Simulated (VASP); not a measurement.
# Er (Fm-3m) in VASP: further runs

The runs below take Er through density of states, electric field gradients, with PBE.

Everything below comes from runs of VASP 6.6.1. Logs are shortened: lines on timing, memory, paths and dates and some standing lists are left out, and cuts for length are marked.

### Step 1. The cell of the first run

The structure is cubic, space group Fm-3m (No. 225). The conventional cell has a = 5.176 Å, b = 5.176 Å, c = 5.176 Å, α = 90.00°, β = 90.00°, γ = 90.00°. Er (site symmetry m-3m) has 12 Er at 3.66 Å within 4.8 Å.

### Step 2. Density of states, PBE, collinear spin, ferromagnetic start

Contents of POSCAR:

```
Er
1.0
    0.0000000000      2.5880362510      2.5880362510
    2.5880362510      0.0000000000      2.5880362510
    2.5880362510      2.5880362510      0.0000000000
Er
1
Direct
    0.0000000000      0.0000000000      0.0000000000
```

Contents of INCAR.step1:

```
ALGO = Normal ; EDIFF = 1E-7
ENCUT = 520 ; GGA = PE
ISIF = 2 ; ISMEAR = -1
ISPIN = 2 ; LASPH = True
LCHARG = True ; LMAXMIX = 6
LREAL = False ; LWAVE = False
MAGMOM = 3 ; NBANDS = 21
NELM = 150 ; PREC = Accurate
SIGMA = 0.03
```

Contents of KPOINTS.step1:

```
k-points
0
Gamma
  14 14 14
```

Contents of INCAR.step2:

```
ALGO = Normal ; EDIFF = 1E-7
ENCUT = 520 ; GGA = PE
ICHARG = 11 ; ISIF = 2
ISMEAR = -5 ; ISPIN = 2
LASPH = True ; LCHARG = False
LMAXMIX = 6 ; LORBIT = 11
LREAL = False ; LWAVE = False
MAGMOM = 3 ; NBANDS = 21
NEDOS = 2001 ; NELM = 150
PREC = Accurate ; SIGMA = 0.03
```

Contents of KPOINTS.step2:

```
k-points
0
Gamma
  21 21 21
```

Potentials or basis: VASP PAW PBE potentials, release 64 (Er).

Run with:

```sh
cat potpaw_PBE.64/Er/POTCAR > POTCAR
cp INCAR.step1 INCAR
cp KPOINTS.step1 KPOINTS
mpirun -np 1 vasp_std > vasp.out
cp INCAR.step2 INCAR
cp KPOINTS.step2 KPOINTS
mpirun -np 1 vasp_std > vasp.out
```

OUTCAR:

```text
EDIFF = 1E-7
   ENCUT = 520
   GGA = PE
   ICHARG = 11
   ISIF = 2
   ISMEAR = -5
   ISPIN = 2
   LASPH = True
   LORBIT = 11
   LREAL = False
   NELM = 150
   PREC = Accurate

 ion  position               nearest neighbor table
   1  0.000  0.000  0.000-

  LATTYP: Found a face centered cubic cell.
 ALAT       =     5.1760725020

  Lattice vectors:

 A1 = (   0.0000000000,   2.5880362510,   2.5880362510)
 A2 = (   2.5880362510,   0.0000000000,   2.5880362510)
 A3 = (   2.5880362510,   2.5880362510,   0.0000000000)

Analysis of symmetry for initial positions (statically):
=====================================================================
 Subroutine PRICEL returns:
 Original cell was already a primitive cell.

 Routine SETGRP: Setting up the symmetry group for a
 face centered cubic supercell.

 Subroutine GETGRP returns: Found 48 space group operations
 (whereof 48 operations were pure point group operations)
 out of a pool of 48 trial point group operations.

The static configuration has the point symmetry O_h .

Analysis of symmetry for dynamics (positions and initial velocities):
=====================================================================
 Subroutine PRICEL returns:
 Original cell was already a primitive cell.

 Routine SETGRP: Setting up the symmetry group for a
 face centered cubic supercell.

 Subroutine GETGRP returns: Found 48 space group operations
 (whereof 48 operations were pure point group operations)
 out of a pool of 48 trial point group operations.

The dynamic configuration has the point symmetry O_h .

Analysis of structural, dynamic, and magnetic symmetry:
=====================================================================
 Subroutine PRICEL returns:
 Original cell was already a primitive cell.

 Routine SETGRP: Setting up the symmetry group for a
 face centered cubic supercell.

 Subroutine GETGRP returns: Found 48 space group operations
 (whereof 48 operations were pure point group operations)
 out of a pool of 48 trial point group operations.

The overall configuration has the point symmetry O_h .

 Subroutine INISYM returns: Found 48 space group operations
 (whereof 48 operations are pure point group operations),
 and found     1 'primitive' translations

----------------------------------------------------------------------------------------

                                     Primitive cell

  volume of cell :      34.6690

  direct lattice vectors                    reciprocal lattice vectors
     0.000000000  2.588036251  2.588036251    -0.193196676  0.193196676  0.193196676
     2.588036251  0.000000000  2.588036251     0.193196676 -0.193196676  0.193196676
     2.588036251  2.588036251  0.000000000     0.193196676  0.193196676 -0.193196676

[... 96 lines left out ...]
   EMIN   =  10.00;   EMAX   =-10.00  energy-range for DOS
   EFERMI =   0.00;   METHOD = LEGACY
   ISMEAR =    -5;   SIGMA  =   0.03  broadening in eV -4-tet -1-fermi 0-gaus
   EFERMI_NEDOS =   21; number of points for ismear=-14 and -15
   IALGO  =     38    algorithm
   IMIX   =      4    mixing-type and parameters
     AMIX     =   0.40;   BMIX     =  1.00
     AMIX_MAG =   1.60;   BMIX_MAG =  1.00
  volume/ion in A,a.u.               =      34.67       233.96
  Fermi-wavevector in a.u.,A,eV,Ry     =   1.406810  2.658485 26.927476  1.979114
  Thomas-Fermi vector in A             =   2.529132
   LORBIT       =     11    0 simple, 1 ext, 2 COOP (PROOUT), +10 PAW based schemes
   GGA     = PE    functional components
   LHFCALC =     F    Hartree Fock is set to
   AEXX    =    0.0000 exact exchange contribution
   IVDW    =     0    specifies the selected vdW correction
   LEPSILON=     F    determine dielectric tensor
   LRPA    =     F    only Hartree local field effects (RPA)
 spin polarized calculation
 Fermi weights with tetrahedron method with Bloechl corrections
  energy-cutoff  :      520.00
  volume of cell :       34.67
 maximum number of plane-waves:       951

 number of electron      21.9999990 magnetization       2.2656370

 Free energy of the ion-electron system (eV)
  ---------------------------------------------------
  ext. energy  EPLUGINS =         0.00000000
  ---------------------------------------------------
  free energy    TOTEN  =        -4.98921654 eV

  energy without entropy =       -4.98921654  energy(sigma->0) =       -4.98921654

 E-fermi :   2.0807     XC(G=0):  -9.6317

 val. band max:        2.0862620478   @ k =  -0.4286   0.2857   0.0000
 cond. band min:       2.0715347760   @ k =  -0.4286   0.2857   0.0476
 fundamental gap:     -0.0147272718
 Fermi energy:         2.0806535535

 spin component 1

 k-point     1 :       0.0000    0.0000    0.0000
  band No.  band energies     occupation
      1     -47.4170      1.00000
      2     -21.3087      1.00000
      3     -21.3087      1.00000
      4     -21.3087      1.00000
      5      -2.9614      1.00000
      6      -0.8063      1.00000
[... 565 lines left out ...]
     20      15.0089      0.00000
     21      15.7059      0.00000

 [... further k-points ...]

 spin component 2

 k-point     1 :       0.0000    0.0000    0.0000
  band No.  band energies     occupation
      1     -46.3758      1.00000
      2     -20.5791      1.00000
      3     -20.5790      1.00000
      4     -20.5790      1.00000
      5      -3.0274      1.00000
      6       1.4658      1.00000
[... 565 lines left out ...]
     20      15.0686      0.00000
     21      15.7633      0.00000

 [... further k-points ...]
[... 5 lines left out ...]
  --------------------------------------------------------------------------------------
  -------------------------------------------------------------------------------------
  Total        0.8240746      0.8240746      0.8240746      0.0000000      0.0000000     -0.0000000
  in kB       38.0834304     38.0834304     38.0834304      0.0000000      0.0000000     -0.0000000
  external PRESSURE =      38.0834304 kB  Pullay stress =       0.0000000 kB

 VOLUME and BASIS-vectors are now :
 -----------------------------------------------------------------------------
  energy-cutoff  :      520.00
  volume of cell :       34.67
      direct lattice vectors                 reciprocal lattice vectors
     0.000000000  2.588036251  2.588036251    -0.193196676  0.193196676  0.193196676
     2.588036251  0.000000000  2.588036251     0.193196676 -0.193196676  0.193196676
     2.588036251  2.588036251  0.000000000     0.193196676  0.193196676 -0.193196676

 POSITION                                       TOTAL-FORCE (eV/Angst)
 -----------------------------------------------------------------------------------
      0.00000      0.00000      0.00000         0.000000      0.000000      0.000000
 -----------------------------------------------------------------------------------
    total drift:                                0.000000     -0.000000     -0.000000

  FREE ENERGIE OF THE ION-ELECTRON SYSTEM (eV)
  ---------------------------------------------------
  free  energy   TOTEN  =        -4.9892165413 eV

  energy  without entropy=       -4.9892165413  energy(sigma->0) =       -4.98921654

 total charge

# of ion       s       p       d       f       tot
--------------------------------------------------
    1        2.132   5.754   0.341  11.386  19.613

 magnetization (x)

# of ion       s       p       d       f       tot
--------------------------------------------------
    1        0.003  -0.029  -0.019   2.410   2.365
```

OSZICAR.step1:

```text
N       E                     dE             d eps       ncg     rms          rms(c)
DAV:   1     0.128101227836E+03    0.12810E+03   -0.75871E+03 12618   0.611E+03
DAV:   2     0.168124692556E+02   -0.11129E+03   -0.10267E+03 12962   0.488E+02
[... 20 lines left out ...]
DAV:  23    -0.500962670071E+01   -0.15585E-04   -0.76941E-05 13997   0.728E-02    0.644E-02
DAV:  24    -0.500962677943E+01   -0.78711E-07   -0.78202E-06 13698   0.317E-02    0.387E-02
DAV:  25    -0.500962854481E+01   -0.17654E-05   -0.77174E-06 14812   0.275E-02    0.139E-02
DAV:  26    -0.500962861939E+01   -0.74580E-07   -0.24663E-06 13578   0.126E-02    0.874E-03
DAV:  27    -0.500962879606E+01   -0.17667E-06   -0.88953E-08  8296   0.486E-03    0.311E-03
DAV:  28    -0.500962872364E+01    0.72424E-07   -0.42582E-08  5524   0.365E-03
   1 F= -.50096287E+01 E0= -.49910397E+01  d E =-.371781E-01  mag=     2.2656
```

Wall time 9.3 min (1 thread of Intel Xeon Platinum 8375C at 2.90GHz (Ice Lake), shared host); peak memory 0.43 GiB.

What came out:

- Net moment: 2.27 μB per cell
- Site moments: Er +2.37 μB
- Valence electrons inside the program's atomic spheres: Er 19.61

Caveat: the magnetic or orbital state may not be the lowest; spin-orbit coupling is left out, which moves the levels of the heavy elements; tetrahedron occupations give inexact forces and stress in metals.

### Step 3. Electric field gradients, PBE, collinear spin, ferromagnetic start (volume scaled by 0.96)

Contents of INCAR:

```
SYSTEM = Er
PREC     = Accurate       ! precision mode
ENCUT    = 520            ! plane-wave cutoff, eV
EDIFF    = 1E-8           ! SCF threshold, eV
ISMEAR   = -1             ! smearing method
SIGMA    = 0.03           ! smearing width, eV
LREAL    = .False.        ! projectors in reciprocal space
LASPH    = .True.         ! aspherical terms in the spheres
NELM     = 150            ! most SCF steps
ALGO     = Normal         ! electronic algorithm
ISIF     = 2              ! what is computed and relaxed
LWAVE    = .False.        ! write WAVECAR
LCHARG   = .False.        ! write CHGCAR
ISPIN    = 2              ! spin polarisation
MAGMOM   = 3              ! initial moments
LORBIT   = 11             ! projections on sites
LMAXMIX  = 6              ! l up to which the mixer works
GGA      = PE             ! functional
LEFG     = .True.       
NBANDS   = 21             ! bands
```

Contents of KPOINTS:

```
Automatic mesh
0
Gamma
  14 14 14
  0 0 0
```

Contents of POSCAR:

```
Er
1.0
    0.0000000000      2.5530585004      2.5530585004
    2.5530585004      0.0000000000      2.5530585004
    2.5530585004      2.5530585004      0.0000000000
Er
1
Direct
    0.0000000000      0.0000000000      0.0000000000
```

Potentials or basis: VASP PAW PBE potentials, release 64 (Er).

Run with:

```sh
cat potpaw_PBE.64/Er/POTCAR > POTCAR
mpirun -np 1 vasp_std > vasp.out
```

OUTCAR:

```text
SYSTEM = Er
   PREC = Accurate
   ENCUT = 520
   EDIFF = 1E-8
   ISMEAR = -1
   LREAL = .False.
   LASPH = .True.
   NELM = 150
   ISIF = 2
   ISPIN = 2
   LORBIT = 11
   GGA = PE

 ion  position               nearest neighbor table
   1  0.000  0.000  0.000-

  LATTYP: Found a face centered cubic cell.
 ALAT       =     5.1061170008

  Lattice vectors:

 A1 = (   0.0000000000,   2.5530585004,   2.5530585004)
 A2 = (   2.5530585004,   0.0000000000,   2.5530585004)
 A3 = (   2.5530585004,   2.5530585004,   0.0000000000)

Analysis of symmetry for initial positions (statically):
=====================================================================
 Subroutine PRICEL returns:
 Original cell was already a primitive cell.

 Routine SETGRP: Setting up the symmetry group for a
 face centered cubic supercell.

 Subroutine GETGRP returns: Found 48 space group operations
 (whereof 48 operations were pure point group operations)
 out of a pool of 48 trial point group operations.

The static configuration has the point symmetry O_h .

Analysis of symmetry for dynamics (positions and initial velocities):
=====================================================================
 Subroutine PRICEL returns:
 Original cell was already a primitive cell.

 Routine SETGRP: Setting up the symmetry group for a
 face centered cubic supercell.

 Subroutine GETGRP returns: Found 48 space group operations
 (whereof 48 operations were pure point group operations)
 out of a pool of 48 trial point group operations.

The dynamic configuration has the point symmetry O_h .

Analysis of structural, dynamic, and magnetic symmetry:
=====================================================================
 Subroutine PRICEL returns:
 Original cell was already a primitive cell.

 Routine SETGRP: Setting up the symmetry group for a
 face centered cubic supercell.

 Subroutine GETGRP returns: Found 48 space group operations
 (whereof 48 operations were pure point group operations)
 out of a pool of 48 trial point group operations.

The overall configuration has the point symmetry O_h .

 Subroutine INISYM returns: Found 48 space group operations
 (whereof 48 operations are pure point group operations),
 and found     1 'primitive' translations

----------------------------------------------------------------------------------------

                                     Primitive cell

  volume of cell :      33.2822

  direct lattice vectors                    reciprocal lattice vectors
     0.000000000  2.553058500  2.553058500    -0.195843534  0.195843534  0.195843534
     2.553058500  0.000000000  2.553058500     0.195843534 -0.195843534  0.195843534
     2.553058500  2.553058500  0.000000000     0.195843534  0.195843534 -0.195843534

  length of vectors
     3.610569957  3.610569957  3.610569957     0.339210952  0.339210952  0.339210952

  position of ions in fractional coordinates (direct lattice)
     0.000000000  0.000000000  0.000000000

  ion indices of the primitive-cell ions
   primitive index   ion index
[... 91 lines left out ...]
   IMIX   =      4    mixing-type and parameters
     AMIX     =   0.40;   BMIX     =  1.00
     AMIX_MAG =   1.60;   BMIX_MAG =  1.00
  volume/ion in A,a.u.               =      33.28       224.60
  Fermi-wavevector in a.u.,A,eV,Ry     =   1.426084  2.694907 27.670361  2.033714
  Thomas-Fermi vector in A             =   2.546399
   LORBIT       =     11    0 simple, 1 ext, 2 COOP (PROOUT), +10 PAW based schemes
   GGA     = PE    functional components
   LHFCALC =     F    Hartree Fock is set to
   AEXX    =    0.0000 exact exchange contribution
   IVDW    =     0    specifies the selected vdW correction
   LEPSILON=     F    determine dielectric tensor
   LRPA    =     F    only Hartree local field effects (RPA)
 spin polarized calculation
  energy-cutoff  :      520.00
  volume of cell :       33.28
 maximum number of plane-waves:       934
   NGX = 13   NGY = 13   NGZ = 13

 number of electron      22.0000010 magnetization       2.2591617

 Free energy of the ion-electron system (eV)
  ---------------------------------------------------
  ext. energy  EPLUGINS =         0.00000000
  ---------------------------------------------------
  free energy    TOTEN  =        -5.00975604 eV

  energy without entropy =       -4.97456763  energy(sigma->0) =       -4.99216183

 E-fermi :   2.2189     XC(G=0):  -9.8135

 val. band max:        2.2167116741   @ k =  -0.3571   0.2857   0.0714
 cond. band min:       2.2193932609   @ k =  -0.3571   0.5000   0.1429
 fundamental gap:      0.0026815868
 Fermi energy:         2.2189062321

 spin component 1

 k-point     1 :       0.0000    0.0000    0.0000
  band No.  band energies     occupation
      1     -47.2390      1.00000
      2     -21.0951      1.00000
      3     -21.0951      1.00000
      4     -21.0951      1.00000
      5      -2.8802      1.00000
      6      -0.6763      1.00000
[... 565 lines left out ...]
     20      15.8508      0.00000
     21      16.1994      0.00000

 [... further k-points ...]

 spin component 2

 k-point     1 :       0.0000    0.0000    0.0000
  band No.  band energies     occupation
      1     -46.1972      1.00000
      2     -20.3664      1.00000
      3     -20.3664      1.00000
      4     -20.3664      1.00000
      5      -2.9613      1.00000
      6       1.6097      1.00000
[... 565 lines left out ...]
     20      15.9284      0.00000
     21      16.2115      0.00000

 [... further k-points ...]

------------------------ aborting loop because EDIFF is reached ----------------------------------------

  FORCE on cell =-STRESS in cart. coord.  units (eV):
  Direction    XX          YY          ZZ          XY          YZ          ZX
  --------------------------------------------------------------------------------------
  -------------------------------------------------------------------------------------
  Total        0.0732151      0.0732151      0.0732151      0.0000000      0.0000000     -0.0000000
  in kB        3.5245102      3.5245102      3.5245102      0.0000000      0.0000000     -0.0000000
  external PRESSURE =       3.5245102 kB  Pullay stress =       0.0000000 kB

 VOLUME and BASIS-vectors are now :
 -----------------------------------------------------------------------------
  energy-cutoff  :      520.00
  volume of cell :       33.28
      direct lattice vectors                 reciprocal lattice vectors
     0.000000000  2.553058500  2.553058500    -0.195843534  0.195843534  0.195843534
     2.553058500  0.000000000  2.553058500     0.195843534 -0.195843534  0.195843534
     2.553058500  2.553058500  0.000000000     0.195843534  0.195843534 -0.195843534

 POSITION                                       TOTAL-FORCE (eV/Angst)
 -----------------------------------------------------------------------------------
      0.00000      0.00000      0.00000         0.000000      0.000000     -0.000000
 -----------------------------------------------------------------------------------
    total drift:                               -0.000000     -0.000000     -0.000000

  FREE ENERGIE OF THE ION-ELECTRON SYSTEM (eV)
  ---------------------------------------------------
  free  energy   TOTEN  =        -5.0097560437 eV

  energy  without entropy=       -4.9745676254  energy(sigma->0) =       -4.99216183

 Electric field gradients (V/A^2)
---------------------------------------------------------------------
 ion       V_xx      V_yy      V_zz      V_xy      V_xz      V_yz
---------------------------------------------------------------------
   1      -0.000     0.000    -0.000    -0.005    -0.005    -0.005
---------------------------------------------------------------------

 Electric field gradients after diagonalization (V/A^2)
 (convention: |V_zz| > |V_xx| > |V_yy|)
----------------------------------------------------------------------
 ion       V_xx      V_yy      V_zz     asymmetry (V_yy - V_xx)/ V_zz
----------------------------------------------------------------------
   1       0.005     0.005    -0.010       0.000
----------------------------------------------------------------------

           NMR quadrupolar parameters

 Cq : quadrupolar parameter    Cq=e*Q*V_zz/h
 eta: asymmetry parameters     (V_yy - V_xx)/ V_zz
 Q  : nuclear electric quadrupole moment in mb (millibarn)
----------------------------------------------------------------------
 ion       Cq(MHz)       eta       Q (mb)
----------------------------------------------------------------------
   1      -0.000       0.000       1.000
----------------------------------------------------------------------

 total charge

# of ion       s       p       d       f       tot
--------------------------------------------------
    1        2.135   5.752   0.359  11.387  19.634

 magnetization (x)

# of ion       s       p       d       f       tot
--------------------------------------------------
    1        0.003  -0.029  -0.022   2.407   2.358
```

Wall time 4.3 min (1 thread of Intel Xeon Platinum 8375C at 2.90GHz (Ice Lake), shared host); peak memory 0.27 GiB.

Results:

```
Free energy                                           : -5.0098 eV
Pressure                                              : 0.4 GPa
Net moment                                            : 2.26 μB per cell
Site moments                                          : Er +2.36 μB
Valence electrons inside the program's atomic spheres : Er 19.63
```

Caveat: the magnetic or orbital state may not be the lowest; without QUAD_EFG the Cq values of the log hold for a quadrupole moment of 1 mb, not for the nuclei; spin-orbit coupling is left out, which moves the levels of the heavy elements. The state reached can hang on the start; a lower one may exist.

(Continued in part 2 of 2.)
